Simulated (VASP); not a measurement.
# SbP (F-43m) in VASP: further runs, part 2 of 2

VASP 6.6.1. Earlier steps stand in the parts before.

**4. Vibrations by perturbation theory, PBE**

This run uses another cell than the first one, of 34.46 Å³/atom.

INCAR reads:

```
ALGO = Normal
EDIFF = 1E-8
ENCUT = 520
GGA = PE
IBRION = 8
ISIF = 2
ISMEAR = -1
LASPH = True
LCHARG = False
LREAL = False
LWAVE = False
NELM = 80
NSW = 1
PREC = Accurate
SIGMA = 0.15
```

KPOINTS reads:

```
k-points
0
Gamma
  12 12 12
```

POSCAR reads:

```
SbP
1.0
    0.0000000000      3.2542000000      3.2542000000
    3.2542000000      0.0000000000      3.2542000000
    3.2542000000      3.2542000000      0.0000000000
Sb P
1 1
Direct
    0.0000000000      0.0000000000      0.0000000000
    0.2500000000      0.2500000000      0.2500000000
```

Potentials or basis: VASP PAW PBE potentials, release 64 (Sb, P).

Command:

```
cat potpaw_PBE.64/Sb/POTCAR potpaw_PBE.64/P/POTCAR > POTCAR
mpirun -np 1 vasp_std > vasp.out
```

OUTCAR:

```text
EDIFF = 1E-8
   ENCUT = 520
   GGA = PE
   IBRION = 8
   ISIF = 2
   ISMEAR = -1
   LASPH = True
   LREAL = False
   NELM = 80
   NSW = 1
   PREC = Accurate

 ion  position               nearest neighbor table
   1  0.000  0.000  0.000-   2 2.82   2 2.82   2 2.82   2 2.82
   2  0.250  0.250  0.250-   1 2.82   1 2.82   1 2.82   1 2.82

  LATTYP: Found a face centered cubic cell.
 ALAT       =     6.5084000000

  Lattice vectors:

 A1 = (   0.0000000000,   3.2542000000,   3.2542000000)
[... 545 lines left out ...]
  1X    -3.070800    0.000000    0.000000    3.070800    0.000000    0.000000
  1Y     0.000000   -3.070800    0.000000    0.000000    3.070800    0.000000
  1Z     0.000000    0.000000   -3.070800    0.000000    0.000000    3.070800
  2X     3.060798    0.000000    0.000000   -3.060798    0.000000    0.000000
  2Y     0.000000    3.060798    0.000000    0.000000   -3.060798    0.000000
  2Z     0.000000    0.000000    3.060798    0.000000    0.000000   -3.060798

 Eigenvectors and eigenvalues of the dynamical matrix
 ----------------------------------------------------

   1 f  =    5.505954 THz    34.594927 2PiTHz  183.658844 cm-1    22.770784 meV
             X         Y         Z           dx          dy          dz
      0.000000  0.000000  0.000000     0.000000    0.450931    0.000000
      1.627100  1.627100  1.627100     0.000000   -0.892559    0.000000
[... 21 lines left out ...]
   6 f/i=    0.003615 THz     0.022711 2PiTHz    0.120572 cm-1     0.014949 meV
             X         Y         Z           dx          dy          dz
      0.000000  0.000000  0.000000     0.000000    0.000000    0.892559
      1.627100  1.627100  1.627100     0.000000    0.000000    0.450931

--------------------------------------------------------------------------------------------------------

 ELASTIC MODULI CONTR FROM IONIC RELAXATION (kBar)
 Direction    XX          YY          ZZ          XY          YZ          ZX
 --------------------------------------------------------------------------------
 XX          -0.0000      0.0000      0.0000     -0.0000      0.0000     -0.0000
 YY           0.0000     -0.0000      0.0000     -0.0000     -0.0000      0.0000
 ZZ           0.0000      0.0000     -0.0000      0.0000     -0.0000     -0.0000
 XY          -0.0000     -0.0000      0.0000    -49.8782      0.0000      0.0000
 YZ           0.0000     -0.0000     -0.0000      0.0000    -49.8782      0.0000
 ZX          -0.0000      0.0000     -0.0000      0.0000      0.0000    -49.8782
 --------------------------------------------------------------------------------
```

Wall time 11 min (1 thread of Oxide Virtual Turin-like, shared host); peak memory 0.52 GiB.

What came out:

- Highest phonon frequency at Γ: 184 cm⁻¹

Phonon frequencies in cm⁻¹ (negative: imaginary):
```
              q point        frequencies
(0.000, 0.000, 0.000)  0 0 0 184 184 184
```

Caveat: the cell stands under pressure or tension, which shifts response properties; spin-orbit coupling is left out, which moves the levels of the heavy elements.

**5. Elastic constants, PBE**

INCAR reads:

```
PREC     = Accurate       # precision mode
ENCUT    = 600            # plane-wave cutoff, eV
EDIFF    = 1E-8           # SCF threshold, eV
ISMEAR   = -1             # smearing method
SIGMA    = 0.15           # smearing width, eV
LREAL    = False          # projectors in reciprocal space
LASPH    = True           # aspherical terms in the spheres
NELM     = 80             # most SCF steps
ALGO     = Normal         # electronic algorithm
ISIF     = 3              # what is computed and relaxed
LWAVE    = False          # write WAVECAR
LCHARG   = True           # write CHGCAR
GGA      = PE             # functional
NBANDS   = 12             # bands
IBRION   = 6              # ionic algorithm
NFREE    = 2            
POTIM    = 0.015          # step
NSW      = 1              # ionic steps
```

KPOINTS reads:

```
regular mesh
0
Gamma
  12 12 12
```

POSCAR reads:

```
SbP
1.0
    0.0000000000      2.9536000000      2.9536000000
    2.9536000000      0.0000000000      2.9536000000
    2.9536000000      2.9536000000      0.0000000000
Sb P
1 1
Direct
    0.0000000000      0.0000000000      0.0000000000
    0.2500000000      0.2500000000      0.2500000000
```

Potentials or basis: VASP PAW PBE potentials, release 64 (Sb, P).

Command:

```
cat potpaw_PBE.64/Sb/POTCAR potpaw_PBE.64/P/POTCAR > POTCAR
mpirun -np 1 vasp_std > vasp.out
```

OUTCAR:

```text
PREC = Accurate
   ENCUT = 600
   EDIFF = 1E-8
   ISMEAR = -1
   LREAL = False
   LASPH = True
   NELM = 80
   ISIF = 3
   GGA = PE
   IBRION = 6
   NFREE = 2
   POTIM = 0.015
   NSW = 1

 ion  position               nearest neighbor table
   1  0.000  0.000  0.000-   2 2.56   2 2.56   2 2.56   2 2.56
   2  0.250  0.250  0.250-   1 2.56   1 2.56   1 2.56   1 2.56

  LATTYP: Found a face centered cubic cell.
 ALAT       =     5.9072000000

  Lattice vectors:

 A1 = (   0.0000000000,   2.9536000000,   2.9536000000)
 A2 = (   2.9536000000,   0.0000000000,   2.9536000000)
 A3 = (   2.9536000000,   2.9536000000,   0.0000000000)

Analysis of symmetry for initial positions (statically):
=====================================================================
 Subroutine PRICEL returns:
 Original cell was already a primitive cell.

 Routine SETGRP: Setting up the symmetry group for a
 face centered cubic supercell.

 Subroutine GETGRP returns: Found 24 space group operations
 (whereof 24 operations were pure point group operations)
 out of a pool of 48 trial point group operations.

The static configuration has the point symmetry T_d .

Analysis of symmetry for dynamics (positions and initial velocities):
=====================================================================
 Subroutine PRICEL returns:
 Original cell was already a primitive cell.
[... 724 lines left out ...]
  Total        3.8233628      3.8240429      3.8240429      0.0000000      0.1548250      0.0000000
  in kB      118.8696699    118.8908158    118.8908158      0.0000000      4.8135614      0.0000000
  external PRESSURE =     118.8837671 kB  Pullay stress =       0.0000000 kB
[... 17 lines left out ...]
  FREE ENERGIE OF THE ION-ELECTRON SYSTEM (eV)
  ---------------------------------------------------
  free  energy   TOTEN  =        -8.3178198371 eV

  energy  without entropy=       -8.2423975944  energy(sigma->0) =       -8.28010872

 INTERNAL STRAIN TENSORS FROM STRAINED CELLS
 ============================================

 INTERNAL STRAIN TENSOR FOR ION    1 for displacements in x,y,z  (eV/Angst):
          X           Y           Z          XY          YZ          ZX
  --------------------------------------------------------------------------------
  x     0.00000     0.00000     0.00000    -0.00000    10.35633    -0.00000
  y     0.00000     0.00000     0.00000    -0.00000    -0.00000    10.35632
  z    -0.00000     0.00000    -0.00000    10.35645     0.00000     0.00000

 INTERNAL STRAIN TENSORS FROM DISPLACED ATOMS
 ============================================

 INTERNAL STRAIN TENSOR FOR ION    1 for displacements in x,y,z  (eV/Angst):
          X           Y           Z          XY          YZ          ZX
  --------------------------------------------------------------------------------
  x    -0.00000     0.00000     0.00000     0.00000    10.31648     0.00000
  y    -0.00000     0.00000    -0.00000     0.00000     0.00000    10.31648
  z     0.00000     0.00000    -0.00000    10.31648     0.00000     0.00000

 INTERNAL STRAIN TENSOR FOR ION    2 for displacements in x,y,z  (eV/Angst):
          X           Y           Z          XY          YZ          ZX
  --------------------------------------------------------------------------------
  x    -0.00000     0.00000     0.00000     0.00000   -10.32098     0.00000
  y     0.00000     0.00000     0.00000     0.00000     0.00000   -10.32098
  z     0.00000     0.00000    -0.00000   -10.32098     0.00000     0.00000

 Eigenvectors and eigenvalues of the dynamical matrix
 ----------------------------------------------------

   1 f  =    8.194284 THz    51.486207 2PiTHz  273.331905 cm-1    33.888822 meV
             X         Y         Z           dx          dy          dz
      0.000000  0.000000  0.000000    -0.000562    0.060848    0.446232
      1.476800  1.476800  1.476800     0.001113   -0.120632   -0.884658
[... 21 lines left out ...]
   6 f/i=    0.000162 THz     0.001018 2PiTHz    0.005402 cm-1     0.000670 meV
             X         Y         Z           dx          dy          dz
      0.000000  0.000000  0.000000     0.628787   -0.632993   -0.033469
      1.476800  1.476800  1.476800     0.317168   -0.319290   -0.016882

--------------------------------------------------------------------------------------------------------

 ELASTIC MODULI CONTR FROM IONIC RELAXATION (kBar)
 Direction    XX          YY          ZZ          XY          YZ          ZX
 --------------------------------------------------------------------------------
 XX          -0.0000      0.0000      0.0000     -0.0000      0.0000      0.0000
 YY           0.0000     -0.0000      0.0000     -0.0000     -0.0000     -0.0000
 ZZ           0.0000      0.0000     -0.0000      0.0000     -0.0000      0.0000
 XY          -0.0000     -0.0000      0.0000   -487.9616      0.0000     -0.0000
 YZ           0.0000     -0.0000     -0.0000      0.0000   -487.9616      0.0000
 ZX           0.0000     -0.0000      0.0000     -0.0000      0.0000   -487.9616
 --------------------------------------------------------------------------------

 TOTAL ELASTIC MODULI (kBar)
 Direction    XX          YY          ZZ          XY          YZ          ZX
 --------------------------------------------------------------------------------
 XX         397.0462    869.2328    869.2328     -0.0000      0.0000      0.0000
 YY         869.2328    397.0462    869.2328     -0.0000     -0.0000     -0.0000
 ZZ         869.2328    869.2328    397.0462      0.0000     -0.0000      0.0000
 XY          -0.0000     -0.0000      0.0000   -443.7003      0.0000     -0.0000
 YZ           0.0000     -0.0000     -0.0000      0.0000   -443.7003      0.0000
 ZX           0.0000     -0.0000      0.0000     -0.0000      0.0000   -443.7003
 --------------------------------------------------------------------------------
```

OSZICAR:

```text
N       E                     dE             d eps       ncg     rms          rms(c)
DAV:   1     0.317776539642E+02    0.31778E+02   -0.40160E+03  1728   0.730E+02
DAV:   2    -0.651140574920E+01   -0.38289E+02   -0.36928E+02  2372   0.118E+02
DAV:   3    -0.851697832219E+01   -0.20056E+01   -0.19904E+01  2184   0.272E+01
[... 210 lines left out ...]
DAV:   4    -0.831782005034E+01    0.19744E-05   -0.49399E-05  8324   0.361E-02    0.867E-03
DAV:   5    -0.831781989908E+01    0.15126E-06   -0.75108E-06  7720   0.152E-02    0.458E-03
DAV:   6    -0.831781982691E+01    0.72169E-07   -0.59786E-07  7964   0.474E-03    0.234E-03
DAV:   7    -0.831781983699E+01   -0.10080E-07   -0.78818E-08  8404   0.165E-03    0.978E-04
DAV:   8    -0.831781983712E+01   -0.13165E-09   -0.69486E-09  4200   0.478E-04
  17 F= -.83178198E+01 E0= -.82801087E+01  d E =-.754222E-01
```

Wall time 64 min (1 thread of Oxide Virtual Turin-like, shared host); peak memory 0.64 GiB.

What came out:

| Item | Value |
| --- | --- |
| Elastic constants C11, C12, C44 | 52, 99, -44 GPa |
| Voigt bulk modulus | 83 GPa |
| Highest phonon frequency at Γ | 273 cm⁻¹ |

Phonon frequencies in cm⁻¹ (negative: imaginary):
| q point | frequencies |
| --- | --- |
| (0.000, 0.000, 0.000) | 0 0 0 273 273 273 |

Elastic tensor in Voigt notation (GPa, in the Cartesian axes of the cell as first typed):
```
 52  99  99   0   0   0
 99  52  99   0   0   0
 99  99  52   0   0   0
  0   0   0 -44   0   0
  0   0   0   0 -44   0
  0   0   0   0   0 -44
```

Clamped-ion elastic tensor (GPa):
```
52 99 99  0  0  0
99 52 99  0  0  0
99 99 52  0  0  0
 0  0  0  4  0  0
 0  0  0  0  4  0
 0  0  0  0  0  4
```

Note on the elastic constants: the cell is under a pressure of 11.9 GPa, the mean of the first three numbers on the first "in kB" line of OUTCAR. That line isn't among those quoted here. With IBRION = 6, VASP's tables follow a convention in which the nine constants of the upper-left block (C11, C12, …, C33) lack the cell's pressure, while stability, moduli and sound speeds follow from the slopes of stress against strain, which include it. So 11.9 GPa was added to those nine, and the others, such as C44, are unchanged. That makes C11 52 GPa in place of 40, and the Voigt bulk modulus 83 GPa in place of 71. The table in the OUTCAR excerpt is as VASP printed it.

Caveat: the cell is under stress, which shifts elastic constants; the elastic tensor has a negative eigenvalue, so either the cell is unstable as it stands or the mesh is too thin; spin-orbit coupling is left out, which moves the levels of the heavy elements.
